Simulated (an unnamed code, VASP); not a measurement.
# BeAs3: VASP beside the unnamed code

POSCAR

```
BeAs3
1.0
    0.0000000000      4.1859390000      0.0000000000
    4.1859390000      0.0000000000      0.0000000000
    2.0929690000      2.0929690000     -9.0447800000
As Be
6 2
Direct
    0.5000000000      0.0000000000      0.0000000000
    0.0000000000      0.5000000000      0.0000000000
    0.7500000000      0.2500000000      0.5000000000
    0.2500000000      0.7500000000      0.5000000000
    0.3749800000      0.3749800000      0.2500400000
    0.6250200000      0.6250200000      0.7499600000
    0.1188600000      0.1188600000      0.7622800000
    0.8811400000      0.8811400000      0.2377200000
```

INCAR.step1

```
PREC = Accurate ; ENCUT = 520
ISMEAR = -1 ; SIGMA = 0.1
LREAL = F ; LASPH = T
NELM = 60 ; NBANDS = 27
GGA = PE ; ALGO = Normal
EDIFF = 1E-4 ; LWAVE = T
LCHARG = F
```

The input INCAR.step2:

```
PREC = Accurate ; ENCUT = 520
EDIFF = 1E-7 ; ISMEAR = -1
SIGMA = 0.1 ; LREAL = F
LASPH = T ; NELM = 60
ALGO = Normal ; ISIF = 2
LWAVE = F ; LCHARG = F
METAGGA = R2SCAN ; LMIXTAU = T
NBANDS = 27 ; ISTART = 1
```

File KPOINTS:

```
Automatic mesh
0
Gamma
  5 5 5
```

Input for the unnamed code:

```yaml
crystal:
  lattice:
    - [0.0, 4.185939, 0.0]
    - [4.185939, 0.0, 0.0]
    - [2.092969, 2.092969, -9.04478]
  atoms:
    - { symbol: As, position: [0.5, 0.0, 0.0] }
    - { symbol: As, position: [0.0, 0.5, 0.0] }
    - { symbol: As, position: [0.75, 0.25, 0.5] }
    - { symbol: As, position: [0.25, 0.75, 0.5] }
    - { symbol: As, position: [0.37498, 0.37498, 0.25004] }
    - { symbol: As, position: [0.62502, 0.62502, 0.74996] }
    - { symbol: Be, position: [0.11886, 0.11886, 0.76228] }
    - { symbol: Be, position: [0.88114, 0.88114, 0.23772] }
  symmetry: { tolerance: 0.0003 }
kpoints:
  mp_grid: { grid: [5, 5, 5], shift: [0, 0, 0] }
magnetization:
  spin_polarized: false
scf:
  occupations: { method: fermi_dirac }
hamiltonian:
  pseudopotentials: { kind: paw }
  xc: r2scan
basis:
  ecutwfc: 500
output:
  forces: true
  stress: true
  eigenvalues: true
  write_density: true
  write_potential: true
  elf: true
  volumetric_format: npy
```

Alike in both runs: task single point; functional r2SCAN; k mesh 5 × 5 × 5; no spin polarisation.

|  | VASP | unnamed code |
| --- | --- | --- |
| version | VASP 6.6.1 | unnamed code |
| potentials or method | VASP PAW PBE potentials, release 64 (As, Be) | PAW plane waves |
| plane-wave cutoff (eV) | 520 | 500 |
| occupations | fermi-dirac, width 0.1 eV | fermi-dirac |
| valence electrons in the cell | 34 | 94 |

The unnamed code gave:

| Quantity | Value |
| --- | --- |
| gap on the k mesh at the Fermi level (eV) | none |
| pressure (GPa) | -8.9 |
| traceless stress, the component that is largest in VASP (GPa) | 1.66 |
| rms of the force components (eV/Å) | 0.027 |

Task: Which values does VASP return?

Result: gap on the k mesh at the Fermi level (eV): none; pressure (GPa): -9.0; traceless stress, the component that is largest in VASP (GPa): 1.65; rms of the force components (eV/Å): 0.027.

VASP's potentials were made for PBE, not for r2SCAN. Atom by atom the forces differ by 0.001 eV/Å (rms over components). A gap of «none» marks a metal or a gap that the smearing closes. VASP's potentials hold 34 valence electrons a cell and the unnamed code's 94, so a difference there can come from the potentials and not from the codes.

Time and hardware:

- unnamed code: 13 s of wall time on 1 thread of an Intel Xeon 6975P-C (Granite Rapids), started by `dft run input.yaml --threads 1 --pin off --max-ram 2560MiB --backend cpu --events-out ev --progress --plain --runs-dir out`.

Each time is that of a single run on a host shared with other jobs, which can slow it. A time includes anything else that the run computed. The unnamed code was a development build.
